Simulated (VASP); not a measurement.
# Cu (Fm-3m) in VASP: single point with PBE+D3(BJ)

Aim: the single point of Cu with PBE+D3(BJ).

All numbers are computed with VASP 6.6.1; they aren't measurements. Logs are shortened: lines on timing, memory, paths and dates and some standing lists are left out, and cuts for length are marked.

## (1) The cell of the first run

It takes space group Fm-3m (No. 225, cubic). Conventional cell: a = 3.562 Å, b = 3.562 Å, c = 3.562 Å, α = 90.00°, β = 90.00°, γ = 90.00°. Cu (site symmetry m-3m) has 12 Cu at 2.52 Å within 3.3 Å.

## (2) Single point, PBE+D3(BJ)

Input file INCAR:

```
SYSTEM = Cu
PREC = Accurate ; ENCUT = 600
EDIFF = 1E-6 ; ISMEAR = 0
SIGMA = 0.1 ; LREAL = .False.
LASPH = .True. ; NELM = 120
ALGO = Normal ; ISIF = 2
LWAVE = .False. ; LCHARG = .False.
GGA = PE ; IVDW = 12
NBANDS = 12 ; GGA_COMPAT = .False.
```

Input file KPOINTS:

```
regular mesh
0
Gamma
  20 20 20
  0 0 0
```

Input file POSCAR:

```
Cu
1.0
    0.0000000000      1.7812108124      1.7812108124
    1.7812108124      0.0000000000      1.7812108124
    1.7812108124      1.7812108124      0.0000000000
Cu
1
Direct
    0.0000000000      0.0000000000      0.0000000000
```

Potentials or basis: VASP PAW PBE potentials, release 64 (Cu).

Launch:

```sh
$ cat potpaw_PBE.64/Cu/POTCAR > POTCAR
$ mpirun -np 1 vasp_std > vasp.out
```

OUTCAR:

```text
SYSTEM = Cu
   PREC = Accurate
   ENCUT = 600
   EDIFF = 1E-6
   ISMEAR = 0
   LREAL = .False.
   LASPH = .True.
   NELM = 120
   ISIF = 2
   GGA = PE
   IVDW = 12
 IVDW          = 12

 ion  position               nearest neighbor table
   1  0.000  0.000  0.000-

  LATTYP: Found a face centered cubic cell.
 ALAT       =     3.5624216248

  Lattice vectors:

 A1 = (   0.0000000000,   1.7812108124,   1.7812108124)
 A2 = (   1.7812108124,   0.0000000000,   1.7812108124)
 A3 = (   1.7812108124,   1.7812108124,   0.0000000000)

Analysis of symmetry for initial positions (statically):
=====================================================================
 Subroutine PRICEL returns:
 Original cell was already a primitive cell.

 Routine SETGRP: Setting up the symmetry group for a
 face centered cubic supercell.

 Subroutine GETGRP returns: Found 48 space group operations
 (whereof 48 operations were pure point group operations)
 out of a pool of 48 trial point group operations.

The static configuration has the point symmetry O_h .

Analysis of symmetry for dynamics (positions and initial velocities):
=====================================================================
 Subroutine PRICEL returns:
 Original cell was already a primitive cell.

 Routine SETGRP: Setting up the symmetry group for a
 face centered cubic supercell.

 Subroutine GETGRP returns: Found 48 space group operations
 (whereof 48 operations were pure point group operations)
 out of a pool of 48 trial point group operations.

The dynamic configuration has the point symmetry O_h .

 Subroutine INISYM returns: Found 48 space group operations
 (whereof 48 operations are pure point group operations),
 and found     1 'primitive' translations

----------------------------------------------------------------------------------------

                                     Primitive cell

  volume of cell :      11.3025

  direct lattice vectors                    reciprocal lattice vectors
     0.000000000  1.781210812  1.781210812    -0.280707930  0.280707930  0.280707930
     1.781210812  0.000000000  1.781210812     0.280707930 -0.280707930  0.280707930
     1.781210812  1.781210812  0.000000000     0.280707930  0.280707930 -0.280707930

  length of vectors
     2.519012488  2.519012488  2.519012488     0.486200397  0.486200397  0.486200397

  position of ions in fractional coordinates (direct lattice)
     0.000000000  0.000000000  0.000000000

  ion indices of the primitive-cell ions
[... 82 lines left out ...]
   POTIM  = 0.5000    time-step for ionic-motion
   TEBEG  =    0.0;   TEEND  =   0.0 temperature during run
   PSTRESS=    0.0 pullay stress
   NELECT =      11.0000    total number of electrons
   NUPDOWN=      -1.0000    fix difference up-down
   EMIN   =  10.00;   EMAX   =-10.00  energy-range for DOS
   EFERMI =   0.00;   METHOD = LEGACY
   ISMEAR =     0;   SIGMA  =   0.10  broadening in eV -4-tet -1-fermi 0-gaus
   EFERMI_NEDOS =   21; number of points for ismear=-14 and -15
   IALGO  =     38    algorithm
   IMIX   =      4    mixing-type and parameters
     AMIX     =   0.40;   BMIX     =  1.00
     AMIX_MAG =   1.60;   BMIX_MAG =  1.00
  volume/ion in A,a.u.               =      11.30        76.27
  Fermi-wavevector in a.u.,A,eV,Ry     =   1.622359  3.065815 35.811215  2.632050
  Thomas-Fermi vector in A             =   2.715985
   LORBIT       =      0    0 simple, 1 ext, 2 COOP (PROOUT), +10 PAW based schemes
   GGA     = PE    functional components
   LHFCALC =     F    Hartree Fock is set to
   AEXX    =    0.0000 exact exchange contribution
   IVDW    =    12    specifies the selected vdW correction
   LEPSILON=     F    determine dielectric tensor
   LRPA    =     F    only Hartree local field effects (RPA)
 non-spin polarized calculation
 Gauss-broadening in eV      SIGMA  =   0.10
  energy-cutoff  :      600.00
  volume of cell :       11.30
 maximum number of plane-waves:       388
   NGX =  9   NGY =  9   NGZ =  9

 number of electron      11.0000013 magnetization

 Free energy of the ion-electron system (eV)
  ---------------------------------------------------
  ext. energy  EPLUGINS =         0.00000000
  ---------------------------------------------------
  free energy    TOTEN  =        -3.70934307 eV

  energy without entropy =       -3.70807825  energy(sigma->0) =       -3.70871066

 E-fermi :   8.1209     XC(G=0): -12.9830

 val. band max:        8.0695425599   @ k =   0.4500   0.3000   0.0000
 cond. band min:       8.1222632689   @ k =   0.5000   0.2500   0.1000
 fundamental gap:      0.0527207091
 Fermi energy:         8.1208723511

 k-point     1 :       0.0000    0.0000    0.0000
  band No.  band energies     occupation
      1      -1.5481      2.00000
      2       4.9789      2.00000
      3       4.9789      2.00000
      4       4.9789      2.00000
      5       5.8592      2.00000
      6       5.8592      2.00000
      7      31.0879      0.00000
      8      34.0779      0.00000
      9      34.0779      0.00000
     10      34.0779      0.00000
     11      36.6139      0.00000
     12      36.6139      0.00000
[... 331 lines left out ...]
 k-point    24 :      -0.3500    0.0500    0.0000
  band No.  band energies     occupation
      1       2.3541      2.00000
      2       5.0053      2.00000
      3       5.0482      2.00000
      4       5.1717      2.00000
      5       6.1956      2.00000
      6       6.4932      2.00000
      7      15.6906      0.00000
      8      28.4403      0.00000
      9      30.8186      0.00000
     10      32.0466      0.00000
     11      34.2472      0.00000
     12      36.0608      0.00000

 [... further k-points ...]

------------------------ aborting loop because EDIFF is reached ----------------------------------------

 Edisp (eV)   -0.61025

 E8    (eV) :    -0.2618

  FORCE on cell =-STRESS in cart. coord.  units (eV):
  Direction    XX          YY          ZZ          XY          YZ          ZX
  --------------------------------------------------------------------------------------
  -------------------------------------------------------------------------------------
  Total       0.05281     0.05281     0.05281    -0.00000     0.00000     0.00000
  in kB       7.48541     7.48541     7.48541    -0.00000     0.00000     0.00000
  external pressure =        7.49 kB  Pullay stress =        0.00 kB

 VOLUME and BASIS-vectors are now :
 -----------------------------------------------------------------------------
  energy-cutoff  :      600.00
  volume of cell :       11.30
      direct lattice vectors                 reciprocal lattice vectors
     0.000000000  1.781210812  1.781210812    -0.280707930  0.280707930  0.280707930
     1.781210812  0.000000000  1.781210812     0.280707930 -0.280707930  0.280707930
     1.781210812  1.781210812  0.000000000     0.280707930  0.280707930 -0.280707930

 POSITION                                       TOTAL-FORCE (eV/Angst)
 -----------------------------------------------------------------------------------
      0.00000      0.00000      0.00000         0.000000      0.000000      0.000000
 -----------------------------------------------------------------------------------
    total drift:                                0.000000      0.000000      0.000000

  FREE ENERGIE OF THE ION-ELECTRON SYSTEM (eV)
  ---------------------------------------------------
  free  energy   TOTEN  =        -4.3195915245 eV

  energy  without entropy=       -4.3183267013  energy(sigma->0) =       -4.31895911
```

stdout:

```text
POSCAR found type information on POSCAR Cu
 POSCAR found :  1 types and       1 ions
 scaLAPACK will be used
 LDA part: xc-table for (Slater+PW92), standard interpolation
 POSCAR, INCAR and KPOINTS ok, starting setup
 FFT: planning ... GRIDC
 FFT: planning ... GRID_SOFT
 FFT: planning ... GRID
 WAVECAR not read
 entering main loop
```

It took 33 s on 1 thread of Intel Xeon 8481C, shared host; peak memory 0.17 GiB.

What came out:

| Item | Value |
| --- | --- |
| Free energy | -4.3196 eV |
| Pressure | 0.7 GPa |
| Band gap on the k mesh | zero (an odd number of electrons rules out a gap without spin polarisation) |
| Dispersion energy per atom | -0.610 eV |

The gap in the log of VASP goes by the Fermi energy; the results here count the filled bands.